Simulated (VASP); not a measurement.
# InAs (Imm2) in VASP: notebook, part 2 of 2

VASP 6.6.1. The steps go on from the part before.

## 3. Single point, PBEsol (strained cell)

Contents of INCAR:

```
SYSTEM = InAs
PREC = Accurate
ENCUT = 500
EDIFF = 1E-6
ISMEAR = 0
SIGMA = 0.1
LREAL = .FALSE.
LASPH = .TRUE.
NELM = 120
ALGO = Normal
ISIF = 2
LWAVE = .FALSE.
LCHARG = .FALSE.
GGA = PS
NBANDS = 16
GGA_COMPAT = .FALSE.
```

Contents of KPOINTS:

```
Automatic mesh
0
G
  10 10 10
  0 0 0
```

Contents of POSCAR:

```
InAs
1.0
    0.0258493634      3.0393019017      3.0134525383
    3.0393019017      0.0258493634      3.0134525383
    3.0651512650      3.0651512650     -0.0000000001
In As
1 1
Direct
    0.0015077636      0.0015077636     -0.0015077636
    0.2484922364      0.2484922364      0.2515077636
```

Potentials or basis: VASP PAW PBE potentials, release 64 (In_d, As).

Started as:

```
cat potpaw_PBE.64/In_d/POTCAR potpaw_PBE.64/As/POTCAR > POTCAR
mpirun -np 1 vasp_std > vasp.out
```

OUTCAR:

```text
SYSTEM = InAs
   PREC = Accurate
   ENCUT = 500
   EDIFF = 1E-6
   ISMEAR = 0
   LREAL = .FALSE.
   LASPH = .TRUE.
   NELM = 120
   ISIF = 2
   GGA = PS

 ion  position               nearest neighbor table
   1  0.002  0.002  0.998-   2 2.62   2 2.62   2 2.63   2 2.63
   2  0.248  0.248  0.252-   1 2.62   1 2.62   1 2.63   1 2.63

  LATTYP: Found a body centered orthorhombic cell.
 ALAT       =     4.2616654492
 B/A-ratio  =     1.0171559784
 C/A-ratio  =     1.4142135624

  Lattice vectors:

 A1 = (   3.0393019016,   0.0258493633,  -3.0134525384)
 A2 = (  -3.0393019017,  -0.0258493634,  -3.0134525383)
 A3 = (   0.0258493634,   3.0393019017,   3.0134525383)

Analysis of symmetry for initial positions (statically):
=====================================================================
 Subroutine PRICEL returns:
 Original cell was already a primitive cell.

 Routine SETGRP: Setting up the symmetry group for a
 body centered orthorhombic supercell.

 Subroutine GETGRP returns: Found  4 space group operations
 (whereof  4 operations were pure point group operations)
 out of a pool of  8 trial point group operations.

The static configuration has the point symmetry C_2v.

Analysis of symmetry for dynamics (positions and initial velocities):
=====================================================================
 Subroutine PRICEL returns:
 Original cell was already a primitive cell.

 Routine SETGRP: Setting up the symmetry group for a
 body centered orthorhombic supercell.

 Subroutine GETGRP returns: Found  4 space group operations
 (whereof  4 operations were pure point group operations)
 out of a pool of  8 trial point group operations.

The dynamic configuration has the point symmetry C_2v.

 Subroutine INISYM returns: Found  4 space group operations
 (whereof  4 operations are pure point group operations),
 and found     1 'primitive' translations

----------------------------------------------------------------------------------------

                                     Primitive cell

  volume of cell :      55.6686

  direct lattice vectors                    reciprocal lattice vectors
     0.025849363  3.039301902  3.013452538    -0.165922640  0.165922640  0.165922640
     3.039301902  0.025849363  3.013452538     0.165922640 -0.165922640  0.165922640
     3.065151265  3.065151265 -0.000000000     0.163124086  0.163124086 -0.165922640

  length of vectors
     4.280060799  4.280060799  4.334778490     0.287386442  0.287386442  0.284164138

  position of ions in fractional coordinates (direct lattice)
     0.001507764  0.001507764  0.998492236
     0.248492236  0.248492236  0.251507764

  ion indices of the primitive-cell ions
   primitive index   ion index
                 1           1
                 2           2

----------------------------------------------------------------------------------------

 KPOINTS: Automatic mesh

Automatic generation of k-mesh.
 Grid dimensions read from file:
 generate k-points for:   10   10   10

 Generating k-lattice:

  Cartesian coordinates                     Fractional coordinates (reciprocal lattice)
    -0.016592264  0.016592264  0.016592264     0.100000000  0.000000000 -0.000000000
     0.016592264 -0.016592264  0.016592264     0.000000000  0.100000000 -0.000000000
     0.016312409  0.016312409 -0.016592264    -0.000000000 -0.000000000  0.100000000

  Length of vectors
     0.028738644  0.028738644  0.028416414

  Shift w.r.t. Gamma in fractional coordinates (k-lattice)
     0.000000000  0.000000000  0.000000000

 Subroutine IBZKPT returns following result:
 ===========================================

 Found    171 irreducible k-points:

 Following reciprocal coordinates:
            Coordinates               Weight
  0.000000  0.000000  0.000000      1.000000
  0.100000 -0.000000  0.000000      4.000000
  0.200000 -0.000000  0.000000      4.000000
  0.300000  0.000000  0.000000      4.000000
  0.400000 -0.000000 -0.000000      4.000000
  0.500000 -0.000000 -0.000000      2.000000
[... 16 lines left out ...]
  0.300000  0.300000  0.000000      2.000000
  0.400000  0.300000  0.000000      4.000000
 [... further k-points ...]
   k-points           NKPTS =    171   k-points in BZ     NKDIM =    171   number of bands    NBANDS=     16
   number of dos      NEDOS =    301   number of ions     NIONS =      2
   total plane-waves  NPLWV =  32768
   dimension x,y,z NGX =    32 NGY =   32 NGZ =   32
   dimension x,y,z NGXF=    64 NGYF=   64 NGZF=   64
   ions per type =               1   1
   NGX,Y,Z   is equivalent  to a cutoff of  12.43, 12.43, 12.27 a.u.
   NGXF,Y,Z  is equivalent  to a cutoff of  24.86, 24.86, 24.55 a.u.
 SYSTEM =  InAs
   PREC   = accura    normal or accurate (medium, high low for compatibility)
   ISTART =      0    job   : 0-new  1-cont  2-samecut
   ICHARG =      2    charge: 1-file 2-atom 10-const
   ISPIN  =      1    spin polarized calculation?
   LNONCOLLINEAR =      F non collinear calculations
   LSORBIT =      F    spin-orbit coupling
   LASPH  =      T    aspherical Exc in radial PAW
   ENCUT  =  500.0 eV  36.75 Ry    6.06 a.u.   7.80  7.80  7.90*2*pi/ulx,y,z
   NELM   =    120;   NELMIN=  2; NELMDL= -5     # of ELM steps
   EDIFF  = 0.1E-05   stopping-criterion for ELM
   LREAL  =      F    real-space projection
   EDIFFG = 0.1E-04   stopping-criterion for IOM
   NSW    =      0    number of steps for IOM
   IBRION =     -1    ionic relax: 0-MD 1-quasi-New 2-CG
   NFREE  =      0    steps in history (QN), initial steepest desc. (CG)
   ISIF   =      2    stress and relaxation
   ISYM   =      2    0-nonsym 1-usesym 2-fastsym
   POTIM  = 0.5000    time-step for ionic-motion
   TEBEG  =    0.0;   TEEND  =   0.0 temperature during run
   PSTRESS=    0.0 pullay stress
   NELECT =      18.0000    total number of electrons
   NUPDOWN=      -1.0000    fix difference up-down
   EMIN   =  10.00;   EMAX   =-10.00  energy-range for DOS
   EFERMI =   0.00;   METHOD = LEGACY
   ISMEAR =     0;   SIGMA  =   0.10  broadening in eV -4-tet -1-fermi 0-gaus
   EFERMI_NEDOS =   21; number of points for ismear=-14 and -15
   IALGO  =     38    algorithm
   IMIX   =      4    mixing-type and parameters
     AMIX     =   0.40;   BMIX     =  1.00
     AMIX_MAG =   1.60;   BMIX_MAG =  1.00
  volume/ion in A,a.u.               =      27.83       187.84
  Fermi-wavevector in a.u.,A,eV,Ry     =   1.123644  2.123380 17.178392  1.262576
  Thomas-Fermi vector in A             =   2.260311
   LORBIT       =      0    0 simple, 1 ext, 2 COOP (PROOUT), +10 PAW based schemes
   GGA     = PS    functional components
   LHFCALC =     F    Hartree Fock is set to
   AEXX    =    0.0000 exact exchange contribution
   IVDW    =     0    specifies the selected vdW correction
   LEPSILON=     F    determine dielectric tensor
   LRPA    =     F    only Hartree local field effects (RPA)
 non-spin polarized calculation
 Gauss-broadening in eV      SIGMA  =   0.10
  energy-cutoff  :      500.00
  volume of cell :       55.67
 maximum number of plane-waves:      1431
   NGX = 15   NGY = 15   NGZ = 15

 number of electron      17.9999994 magnetization

 Free energy of the ion-electron system (eV)
  ---------------------------------------------------
  ext. energy  EPLUGINS =         0.00000000
  ---------------------------------------------------
  free energy    TOTEN  =        -8.48567538 eV

  energy without entropy =       -8.48548450  energy(sigma->0) =       -8.48557994

 E-fermi :   4.3594     XC(G=0):  -9.2541

 val. band max:        4.3466431634   @ k =   0.0000   0.0000   0.0000
 cond. band min:       5.0877087724   @ k =   0.5000  -0.0000  -0.0000
 fundamental gap:      0.7410656090
 Fermi energy:         4.3593559810

 k-point     1 :       0.0000    0.0000    0.0000
  band No.  band energies     occupation
      1     -10.0172      2.00000
      2     -10.0168      2.00000
      3     -10.0142      2.00000
      4      -9.8917      2.00000
      5      -9.8905      2.00000
      6      -7.5424      2.00000
[... 8 lines left out ...]
     15      13.8804      0.00000
     16      14.0180      0.00000
[... 419 lines left out ...]
 k-point    24 :       0.4000    0.3000    0.0000
  band No.  band energies     occupation
      1     -10.1653      2.00000
      2      -9.9587      2.00000
      3      -9.9530      2.00000
      4      -9.9191      2.00000
      5      -9.8728      2.00000
      6      -6.0777      2.00000
[... 8 lines left out ...]
     15      15.3043      0.00000
     16      16.2502      0.00000

 [... further k-points ...]

------------------------ aborting loop because EDIFF is reached ----------------------------------------

  FORCE on cell =-STRESS in cart. coord.  units (eV):
  Direction    XX          YY          ZZ          XY          YZ          ZX
  --------------------------------------------------------------------------------------
  -------------------------------------------------------------------------------------
  Total        0.2541404      0.2541404      0.3508737     -0.2084648      0.0000000      0.0000000
  in kB        7.3143166      7.3143166     10.0983597     -5.9997441      0.0000000      0.0000000
  external PRESSURE =       8.2423309 kB  Pullay stress =       0.0000000 kB

 VOLUME and BASIS-vectors are now :
 -----------------------------------------------------------------------------
  energy-cutoff  :      500.00
  volume of cell :       55.67
      direct lattice vectors                 reciprocal lattice vectors
     0.025849363  3.039301902  3.013452538    -0.165922640  0.165922640  0.165922640
     3.039301902  0.025849363  3.013452538     0.165922640 -0.165922640  0.165922640
     3.065151265  3.065151265 -0.000000000     0.163124086  0.163124086 -0.165922640

 POSITION                                       TOTAL-FORCE (eV/Angst)
 -----------------------------------------------------------------------------------
      3.06515      3.06515      0.00909         0.000000      0.000000      0.000442
      1.53258      1.53258      1.49764        -0.000000     -0.000000     -0.000442
 -----------------------------------------------------------------------------------
    total drift:                               -0.000000     -0.000000      0.000559

  FREE ENERGIE OF THE ION-ELECTRON SYSTEM (eV)
  ---------------------------------------------------
  free  energy   TOTEN  =        -8.4856753795 eV

  energy  without entropy=       -8.4854845015  energy(sigma->0) =       -8.48557994
```

OSZICAR:

```text
N       E                     dE             d eps       ncg     rms          rms(c)
DAV:   1     0.110233329906E+03    0.11023E+03   -0.80561E+03  5496   0.117E+03
DAV:   2    -0.136727173512E+01   -0.11160E+03   -0.10717E+03  5984   0.286E+02
DAV:   3    -0.859145662568E+01   -0.72242E+01   -0.71900E+01  6976   0.731E+01
DAV:   4    -0.877354861662E+01   -0.18209E+00   -0.18205E+00  6904   0.128E+01
DAV:   5    -0.878144906697E+01   -0.79005E-02   -0.79003E-02  8128   0.225E+00    0.442E+00
DAV:   6    -0.851862122197E+01    0.26283E+00   -0.38368E-01  8608   0.113E+01    0.243E+00
DAV:   7    -0.848688428594E+01    0.31737E-01   -0.10585E-01  7576   0.322E+00    0.681E-01
DAV:   8    -0.848535348600E+01    0.15308E-02   -0.12910E-02  6880   0.128E+00    0.203E-01
DAV:   9    -0.848558806075E+01   -0.23457E-03   -0.88779E-04  6784   0.256E-01    0.113E-01
DAV:  10    -0.848565770195E+01   -0.69641E-04   -0.12592E-04  8208   0.162E-01    0.668E-02
DAV:  11    -0.848567554877E+01   -0.17847E-04   -0.49801E-05  6416   0.999E-02    0.466E-02
DAV:  12    -0.848567537949E+01    0.16928E-06   -0.49265E-06  6008   0.236E-02
   1 F= -.84856754E+01 E0= -.84855799E+01  d E =-.190878E-03
```

stdout:

```text
POSCAR found type information on POSCAR InAs
 POSCAR found :  2 types and       2 ions
 scaLAPACK will be used
 -----------------------------------------------------------------------------
|                                                                             |
|                                                                             |
|     You enforced a specific xc type in the INCAR file but a different       |
|     I HOPE YOU KNOW WHAT YOU ARE DOING!                                     |
|                                                                             |
 -----------------------------------------------------------------------------

 LDA part: xc-table for (Slater+PW92), standard interpolation
 POSCAR, INCAR and KPOINTS ok, starting setup
 FFT: planning ... GRIDC
 FFT: planning ... GRID_SOFT
 FFT: planning ... GRID
 WAVECAR not read
 entering main loop
```

It took 2.4 min on 1 thread of Intel Xeon 8259CL, shared host; peak memory 0.29 GiB.

Results:

```yaml
Free_energy: -8.4857 eV
Pressure: 0.8 GPa
Band_gap_on_the_k_mesh: 0.02 eV
```

Stress tensor (GPa, compression positive):
```
 0.73 -0.60  0.00
-0.60  0.73  0.00
 0.00  0.00  1.01
```

Caveat: the cell differs from its parent crystal (strained cell); the smearing spreads over this small gap; semilocal functionals underestimate gaps, and a narrow one can read as zero; the PAW data sets were made with another functional, which shifts forces and pressure a little; spin-orbit coupling is left out, which moves the levels of the heavy elements.

The gap in the log of VASP goes by the Fermi energy; the results here count the filled bands.